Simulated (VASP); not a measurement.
Runs of VASP 6.6.1 on HfH3Cl. The structure is that of space group Pm-3m (No. 221), or close to it. The cells are those of the table. 

```tsv
cell	gap on the mesh (eV)	pressure (GPa)
a = 3.858 Å, 5 atoms	2.81	-0.5
a = 3.761 Å, 5 atoms	none	-0.7
a = 3.872, b = 3.872, c = 3.870 Å, angles 90.0, 90.0, 90.9°, 5 atoms	(a)	-1.2
a = 3.862 Å, 5 atoms	2.80	-0.7
a = 3.754 Å, 5 atoms	none	-0.4
a = 3.866 Å, angles 89.8, 90.0, 90.0°, 5 atoms	(b)	(c)
a = 3.864 Å, 5 atoms	2.80	-0.8
```

Alike in all rows: task single point; level PBE; potentials or basis VASP PAW PBE potentials, release 64 (Hf_pv, H, Cl); no spin polarisation; k mesh 3 × 3 × 3; cutoff (eV) 500; smearing gaussian 0.15 eV.

Q: Fill in the values left out.

A: (a) 2.74; (b) 2.78; (c) -0.9.

Caveats: all runs use coarse meshes; spin-orbit coupling is left out, which moves the levels of the heavy elements.

A k mesh can miss the band edges, and the runs leave out spin-orbit coupling on Hf.

A gap of «none» marks levels without a gap at the run's occupations.

Time and hardware: 7 timed runs behind this (PBE single point; inputs of 5 atoms) took 4.9 to 9.2 s of wall time each (median 7.3 s), on one MPI rank of Intel Xeon Platinum 8559C (Emerald Rapids). Launch command: `mpirun -np 1 vasp_std > vasp.out`. The hosts were shared, so the times are rough.
